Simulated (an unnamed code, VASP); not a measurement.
## Si in VASP and in the unnamed code

```
Si
1.0
    10.86000    0.00000    0.00000
     0.00000   10.86000    0.00000
     0.00000    0.00000   10.86000
Si
63
Direct
  0.50000 0.00000 0.00000
  0.62468 0.12468 0.12460
  0.74986 0.24986 0.99982
  0.87520 0.37520 0.12480
  0.74866 0.00140 0.25134
  0.87540 0.12468 0.37532
  0.00000 0.00000 0.00000
  0.12553 0.12549 0.12553
  0.25014 0.24986 0.00018
  0.37451 0.37447 0.12553
  0.50000 0.50000 0.00000
  0.62549 0.62553 0.12553
  0.74986 0.75014 0.00018
  0.87447 0.87451 0.12553
  0.25134 0.99860 0.25134
  0.50140 0.24866 0.25134
  0.62468 0.37540 0.37532
  0.74986 0.50018 0.25014
  0.87447 0.62553 0.37451
  0.37574 0.12426 0.37574
  0.62426 0.12426 0.62426
  0.74866 0.24866 0.49860
  0.87447 0.37447 0.62549
  0.74866 0.99860 0.74866
  0.87447 0.12549 0.87447
  0.00000 0.50000 0.00000
  0.12480 0.62480 0.12480
  0.25014 0.75014 0.99982
  0.37532 0.87532 0.12460
  0.00018 0.24986 0.25014
  0.12553 0.37447 0.37451
  0.25014 0.49982 0.25014
  0.37532 0.62460 0.37532
  0.49860 0.75134 0.25134
  0.62426 0.87574 0.37574
  0.00000 0.00000 0.50000
  0.12460 0.12468 0.62468
  0.25134 0.24866 0.50140
  0.37532 0.37540 0.62468
  0.50000 0.50000 0.50000
  0.62468 0.62460 0.62468
  0.74866 0.75134 0.50140
  0.87540 0.87532 0.62468
  0.25134 0.00140 0.74866
  0.37532 0.12468 0.87540
  0.49860 0.24866 0.74866
  0.62549 0.37447 0.87447
  0.74986 0.49982 0.74986
  0.87520 0.62480 0.87520
  0.99982 0.75014 0.25014
  0.12460 0.87532 0.37532
  0.00000 0.50000 0.50000
  0.12553 0.62553 0.62549
  0.25134 0.75134 0.49860
  0.37574 0.87574 0.62426
  0.99982 0.24986 0.74986
  0.12480 0.37520 0.87520
  0.25014 0.50018 0.74986
  0.37451 0.62553 0.87447
  0.50140 0.75134 0.74866
  0.62468 0.87532 0.87540
  0.00018 0.75014 0.74986
  0.12553 0.87451 0.87447
```

Alike in both runs: functional LDA; k mesh 1 × 1 × 1; occupations gaussian, width 0.05 eV; no spin polarisation.

The unnamed code relaxed the structure, and its values are those at the end. VASP's run is a single point on that final structure, the one shown.

|  | VASP | unnamed code |
| --- | --- | --- |
| version | VASP 6.6.1 | unnamed code |
| potentials or method | VASP PAW LDA potentials, release 64 (Si), cutoff 520 eV | scalar-relativistic, plane waves, PAW |
| valence electrons in the cell | 252 | 252 |

```csv
,VASP,unnamed code,unnamed code less VASP
rms of the force components (eV/Å),0.004,0.003,-0.0003
```

LDA's correlation is that of Perdew and Zunger in VASP and of Perdew and Wang (1992) in the unnamed code.

How long it took:

|  | VASP | unnamed code |
| --- | --- | --- |
| wall time | not given | 16 s |
| run on | 1 core | 4 threads |
| processor | Intel Xeon 6975P-C (Granite Rapids) | Arm Neoverse V2 |
| launch command | `mpirun -np 1 vasp_gam > vasp.out` | `dft run input.yaml --threads 4 --pin off --max-ram 10240MiB --backend cpu --events-out ev --progress --plain --runs-dir out` |

Each time is that of a single run on a shared host, so it is rough. The unnamed code's time covers its whole relaxation, of 3 steps. The unnamed code was a development build.
